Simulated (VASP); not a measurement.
# Ag (Pm-3m) in VASP: single point with PBE

Aim: the single point of Ag with PBE.

Everything below comes from runs of VASP 6.6.1. Logs are shortened: lines on timing, memory, paths and dates and some standing lists are left out, and cuts for length are marked.

**1. The cell of the first run**

Symmetry: Pm-3m, No. 221, cubic system. Conventional cell: a = 2.534 Å, b = 2.534 Å, c = 2.534 Å, α = 90.00°, β = 90.00°, γ = 90.00°. Ag (site symmetry m-3m) has 6 Ag at 2.53 Å within 3.3 Å.

This isn't the form of Ag at room conditions, which is fcc.

**2. Single point, PBE**

Contents of INCAR:

```
SYSTEM = Ag
PREC = Accurate
ENCUT = 500
EDIFF = 1E-6
ISMEAR = -1
SIGMA = 0.05
LREAL = .FALSE.
LASPH = .TRUE.
NELM = 120
ALGO = Normal
ISIF = 2
LWAVE = .FALSE.
LCHARG = .FALSE.
GGA = PE
NBANDS = 12
GGA_COMPAT = .FALSE.
```

Contents of KPOINTS:

```
Automatic mesh
0
G
  16 16 16
  0 0 0
```

Contents of POSCAR:

```
Ag
1.0
    2.5337432273      0.0000000000      0.0000000000
    0.0000000000      2.5337432273      0.0000000000
    0.0000000000      0.0000000000      2.5337432273
Ag
1
Direct
    0.0000000000      0.0000000000      0.0000000000
```

Potentials or basis: VASP PAW PBE potentials, release 64 (Ag).

Started as:

```console
cat potpaw_PBE.64/Ag/POTCAR > POTCAR
mpirun -np 1 vasp_std > vasp.out
```

OUTCAR:

```text
SYSTEM = Ag
   PREC = Accurate
   ENCUT = 500
   EDIFF = 1E-6
   ISMEAR = -1
   LREAL = .FALSE.
   LASPH = .TRUE.
   NELM = 120
   ISIF = 2
   GGA = PE

 ion  position               nearest neighbor table
   1  0.000  0.000  0.000-

  LATTYP: Found a simple cubic cell.
 ALAT       =     2.5337432273

  Lattice vectors:

 A1 = (   2.5337432273,   0.0000000000,   0.0000000000)
 A2 = (   0.0000000000,   2.5337432273,   0.0000000000)
 A3 = (   0.0000000000,   0.0000000000,   2.5337432273)

Analysis of symmetry for initial positions (statically):
=====================================================================
 Subroutine PRICEL returns:
 Original cell was already a primitive cell.

 Routine SETGRP: Setting up the symmetry group for a
 simple cubic supercell.

 Subroutine GETGRP returns: Found 48 space group operations
 (whereof 48 operations were pure point group operations)
 out of a pool of 48 trial point group operations.

The static configuration has the point symmetry O_h .

Analysis of symmetry for dynamics (positions and initial velocities):
=====================================================================
 Subroutine PRICEL returns:
 Original cell was already a primitive cell.

 Routine SETGRP: Setting up the symmetry group for a
 simple cubic supercell.

 Subroutine GETGRP returns: Found 48 space group operations
 (whereof 48 operations were pure point group operations)
 out of a pool of 48 trial point group operations.

The dynamic configuration has the point symmetry O_h .

 Subroutine INISYM returns: Found 48 space group operations
 (whereof 48 operations are pure point group operations),
 and found     1 'primitive' translations

----------------------------------------------------------------------------------------

                                     Primitive cell

  volume of cell :      16.2663

  direct lattice vectors                    reciprocal lattice vectors
     2.533743227  0.000000000  0.000000000     0.394672984  0.000000000  0.000000000
     0.000000000  2.533743227  0.000000000     0.000000000  0.394672984  0.000000000
     0.000000000  0.000000000  2.533743227     0.000000000  0.000000000  0.394672984

  length of vectors
     2.533743227  2.533743227  2.533743227     0.394672984  0.394672984  0.394672984

  position of ions in fractional coordinates (direct lattice)
     0.000000000  0.000000000  0.000000000

  ion indices of the primitive-cell ions
   primitive index   ion index
                 1           1

----------------------------------------------------------------------------------------

 KPOINTS: Automatic mesh

Automatic generation of k-mesh.
 Grid dimensions read from file:
 generate k-points for:   16   16   16

 Generating k-lattice:

  Cartesian coordinates                     Fractional coordinates (reciprocal lattice)
     0.024667061  0.000000000  0.000000000     0.062500000  0.000000000  0.000000000
     0.000000000  0.024667061  0.000000000     0.000000000  0.062500000  0.000000000
     0.000000000  0.000000000  0.024667061     0.000000000  0.000000000  0.062500000

  Length of vectors
     0.024667061  0.024667061  0.024667061

  Shift w.r.t. Gamma in fractional coordinates (k-lattice)
     0.000000000  0.000000000  0.000000000

 Subroutine IBZKPT returns following result:
 ===========================================

 Found    165 irreducible k-points:

 Following reciprocal coordinates:
            Coordinates               Weight
  0.000000  0.000000  0.000000      1.000000
  0.062500  0.000000  0.000000      6.000000
  0.125000  0.000000  0.000000      6.000000
  0.187500  0.000000  0.000000      6.000000
  0.250000  0.000000  0.000000      6.000000
  0.312500  0.000000  0.000000      6.000000
[... 16 lines left out ...]
  0.437500  0.125000  0.000000     24.000000
  0.500000  0.125000  0.000000     12.000000
 [... further k-points ...]
   k-points           NKPTS =    165   k-points in BZ     NKDIM =    165   number of bands    NBANDS=     12
   number of dos      NEDOS =    301   number of ions     NIONS =      1
   total plane-waves  NPLWV =   5832
   dimension x,y,z NGX =    18 NGY =   18 NGZ =   18
   dimension x,y,z NGXF=    36 NGYF=   36 NGZF=   36
   ions per type =               1
   NGX,Y,Z   is equivalent  to a cutoff of  11.81, 11.81, 11.81 a.u.
   NGXF,Y,Z  is equivalent  to a cutoff of  23.62, 23.62, 23.62 a.u.
 SYSTEM =  Ag
   PREC   = accura    normal or accurate (medium, high low for compatibility)
   ISTART =      0    job   : 0-new  1-cont  2-samecut
   ICHARG =      2    charge: 1-file 2-atom 10-const
   ISPIN  =      1    spin polarized calculation?
   LNONCOLLINEAR =      F non collinear calculations
   LSORBIT =      F    spin-orbit coupling
   LASPH  =      T    aspherical Exc in radial PAW
   ENCUT  =  500.0 eV  36.75 Ry    6.06 a.u.   4.62  4.62  4.62*2*pi/ulx,y,z
   NELM   =    120;   NELMIN=  2; NELMDL= -5     # of ELM steps
   EDIFF  = 0.1E-05   stopping-criterion for ELM
   LREAL  =      F    real-space projection
   EDIFFG = 0.1E-04   stopping-criterion for IOM
   NSW    =      0    number of steps for IOM
   IBRION =     -1    ionic relax: 0-MD 1-quasi-New 2-CG
   NFREE  =      0    steps in history (QN), initial steepest desc. (CG)
   ISIF   =      2    stress and relaxation
   ISYM   =      2    0-nonsym 1-usesym 2-fastsym
   POTIM  = 0.5000    time-step for ionic-motion
   TEBEG  =    0.0;   TEEND  =   0.0 temperature during run
   PSTRESS=    0.0 pullay stress
   NELECT =      11.0000    total number of electrons
   NUPDOWN=      -1.0000    fix difference up-down
   EMIN   =  10.00;   EMAX   =-10.00  energy-range for DOS
   EFERMI =   0.00;   METHOD = LEGACY
   ISMEAR =    -1;   SIGMA  =   0.05  broadening in eV -4-tet -1-fermi 0-gaus
   EFERMI_NEDOS =   21; number of points for ismear=-14 and -15
   IALGO  =     38    algorithm
   IMIX   =      4    mixing-type and parameters
     AMIX     =   0.40;   BMIX     =  1.00
     AMIX_MAG =   1.60;   BMIX_MAG =  1.00
  volume/ion in A,a.u.               =      16.27       109.77
  Fermi-wavevector in a.u.,A,eV,Ry     =   1.436955  2.715451 28.093844  2.064839
  Thomas-Fermi vector in A             =   2.556086
   LORBIT       =      0    0 simple, 1 ext, 2 COOP (PROOUT), +10 PAW based schemes
   GGA     = PE    functional components
   LHFCALC =     F    Hartree Fock is set to
   AEXX    =    0.0000 exact exchange contribution
   IVDW    =     0    specifies the selected vdW correction
   LEPSILON=     F    determine dielectric tensor
   LRPA    =     F    only Hartree local field effects (RPA)
 non-spin polarized calculation
  energy-cutoff  :      500.00
  volume of cell :       16.27
 maximum number of plane-waves:       437
   NGX =  9   NGY =  9   NGZ =  9

 number of electron      10.9999995 magnetization

 Free energy of the ion-electron system (eV)
  ---------------------------------------------------
  ext. energy  EPLUGINS =         0.00000000
  ---------------------------------------------------
  free energy    TOTEN  =        -2.03389742 eV

  energy without entropy =       -2.03201142  energy(sigma->0) =       -2.03295442

 E-fermi :   8.9821     XC(G=0): -12.3912

 val. band max:        8.9755108629   @ k =   0.5000   0.1250   0.0625
 cond. band min:       9.0967296648   @ k =   0.3750   0.2500   0.1875
 fundamental gap:      0.1212188019
 Fermi energy:         8.9821460455

 k-point     1 :       0.0000    0.0000    0.0000
  band No.  band energies     occupation
      1       1.0818      2.00000
      2       1.9344      2.00000
      3       1.9344      2.00000
      4       6.2849      2.00000
      5       6.2849      2.00000
      6       6.2849      2.00000
      7      24.8042      0.00000
      8      24.8042      0.00000
      9      24.8042      0.00000
     10      31.1634      0.00000
     11      31.1634      0.00000
     12      31.6978      0.00000

 k-point     2 :       0.0625    0.0000    0.0000
  band No.  band energies     occupation
      1       1.1865      2.00000
      2       1.9506      2.00000
      3       2.0174      2.00000
      4       6.2216      2.00000
      5       6.2216      2.00000
      6       6.2901      2.00000
      7      23.8736      0.00000
      8      24.9750      0.00000
      9      24.9750      0.00000
     10      30.9453      0.00000
     11      31.3764      0.00000
     12      32.5517      0.00000

 k-point     3 :       0.1250    0.0000    0.0000
  band No.  band energies     occupation
      1       1.4554      2.00000
      2       1.9972      2.00000
      3       2.3014      2.00000
      4       6.0451      2.00000
      5       6.0451      2.00000
      6       6.3047      2.00000
      7      21.9657      0.00000
      8      25.4705      0.00000
      9      25.4705      0.00000
     10      30.3640      0.00000
     11      31.3814      0.00000
     12      34.8429      0.00000
[... 286 lines left out ...]
 k-point    23 :       0.4375    0.1250    0.0000
  band No.  band energies     occupation
      1       2.5321      2.00000
      2       3.1986      2.00000
      3       4.1207      2.00000
      4       4.9066      2.00000
      5       6.2010      2.00000
      6       8.0418      2.00000
      7      12.7383      0.00000
      8      26.0725      0.00000
      9      28.3259      0.00000
     10      29.8928      0.00000
     11      31.4466      0.00000
     12      35.8536      0.00000

 k-point    24 :       0.5000    0.1250    0.0000
  band No.  band energies     occupation
      1       2.5543      2.00000
      2       3.2651      2.00000
      3       4.0653      2.00000
      4       4.8577      2.00000
      5       6.2070      2.00000
      6       8.7425      1.98355
      7      11.9179      0.00000
      8      26.3129      0.00000
      9      28.6366      0.00000
     10      29.1078      0.00000
     11      32.0402      0.00000
     12      35.2201      0.00000

 [... further k-points ...]

------------------------ aborting loop because EDIFF is reached ----------------------------------------

  FORCE on cell =-STRESS in cart. coord.  units (eV):
  Direction    XX          YY          ZZ          XY          YZ          ZX
  --------------------------------------------------------------------------------------
  -------------------------------------------------------------------------------------
  Total        3.3220177      3.3220177      3.3220177     -0.0000000      0.0000000     -0.0000000
  in kB      327.2086121    327.2086121    327.2086121     -0.0000000      0.0000000     -0.0000000
  external PRESSURE =     327.2086121 kB  Pullay stress =       0.0000000 kB

 VOLUME and BASIS-vectors are now :
 -----------------------------------------------------------------------------
  energy-cutoff  :      500.00
  volume of cell :       16.27
      direct lattice vectors                 reciprocal lattice vectors
     2.533743227  0.000000000  0.000000000     0.394672984  0.000000000  0.000000000
     0.000000000  2.533743227  0.000000000     0.000000000  0.394672984  0.000000000
     0.000000000  0.000000000  2.533743227     0.000000000  0.000000000  0.394672984

 POSITION                                       TOTAL-FORCE (eV/Angst)
 -----------------------------------------------------------------------------------
      0.00000      0.00000      0.00000         0.000000      0.000000      0.000000
 -----------------------------------------------------------------------------------
    total drift:                               -0.000000      0.000000      0.000000

  FREE ENERGIE OF THE ION-ELECTRON SYSTEM (eV)
  ---------------------------------------------------
  free  energy   TOTEN  =        -2.0338974207 eV

  energy  without entropy=       -2.0320114181  energy(sigma->0) =       -2.03295442
```

It took 14 s on 1 thread of Intel Xeon 8481C, shared host; peak memory 0.14 GiB.

Results:

| Item | Value |
| --- | --- |
| Free energy | -2.0339 eV |
| Pressure | 32.7 GPa |
| Band gap on the k mesh | zero (an odd number of electrons rules out a gap without spin polarisation) |

Levels at points of the mesh, in eV from the Fermi level:
```tsv
k point	band 2	band 3	band 4	band 5	band 6	band 7	band 8	band 9
(0.00, 0.00, 0.00)	-7.05	-7.05	-2.70	-2.70	-2.70	15.82	15.82	15.82
(0.50, 0.00, 0.00)	-6.18	-4.16	-4.16	-2.56	-1.19	2.86	17.94	20.88
(0.50, 0.50, 0.00)	-5.89	-3.89	-3.89	-1.56	4.21	4.21	10.15	10.93
(0.50, 0.50, 0.50)	-6.36	-6.36	-1.47	-1.47	10.11	10.11	10.11	10.22
```

Caveat: the cell stands under pressure.

The gap in the log of VASP goes by the Fermi energy; the results here count the filled bands.